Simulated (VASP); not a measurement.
Write the native input for VASP 6.6.1 that does the following.

- Task: single point
- Functional: PBE
- Potentials or basis: VASP PAW PBE potentials, release 64 (Zn, O)
- Cutoff: 520 eV
- k mesh: 6 × 6 × 4
- Occupations: gaussian, width 0.1 eV
- Spin: collinear spin, ferromagnetic start
- Starting moments: [0.0, 0.0, 0.0, 0.0, 0.0, 1.0] μB
- Dipole correction: no
- Further INCAR settings: ALGO = Normal; EDIFF = 1e-06; NBANDS = 46

The structure of Zn5O lies in POSCAR:

```
Zn5O
1.0
    4.0528827300      0.0000000000      0.0000000000
   -2.0264413600      3.5098994000      0.0000000000
    0.0000000000      0.0000000000      6.2172345100
Zn O
5 1
Direct
    0.0000000000      0.0000000000      0.8998528300
    0.5000000000      0.0000000000      0.7314196300
    0.0000000000      0.5000000000      0.7314196300
    0.5000000000      0.5000000000      0.7314196300
    0.0000000000      0.0000000000      0.4164575500
    0.0000000000      0.0000000000      0.1396592500
```

The cell was generated, and may not be a known phase.

The input as run:

INCAR

```
SYSTEM = Zn5O
PREC = Accurate
ENCUT = 520
EDIFF = 1E-6
ISMEAR = 0
SIGMA = 0.1
LREAL = .False.
LASPH = .True.
NELM = 150
ALGO = Normal
ISIF = 2
LWAVE = .False.
LCHARG = .False.
ISPIN = 2
MAGMOM = 0 0 0 0 0 1
LORBIT = 11
GGA = PE
NBANDS = 46
```

KPOINTS

```
regular mesh
0
Gamma
  6 6 4
  0 0 0
```

Potentials or basis: VASP PAW PBE potentials, release 64 (Zn, O).

Run with:

```sh
$ cat potpaw_PBE.64/Zn/POTCAR potpaw_PBE.64/O/POTCAR > POTCAR
$ mpirun -np 1 vasp_std > vasp.out
```

Results of the run:

- Pressure: 71.7 GPa
- Largest force: 13.075 eV/Å
- Band gap on the k mesh: zero (filled and empty bands overlap)
- Net moment: 0.00 μB per cell
- Valence electrons inside the program's atomic spheres: Zn 11.85, 11.65, 10.85 (each value once); O 5.16

Caveat: the stress differs along the axes, from 60 to 78 GPa; forces of over 1 eV/Å act on the atoms, so gaps and moduli don't describe the material at rest.

It took 86 s on 1 thread of Intel(R) Xeon(R) 6975P-C (Granite Rapids), with other jobs on the host, peak memory 0.3 GiB.
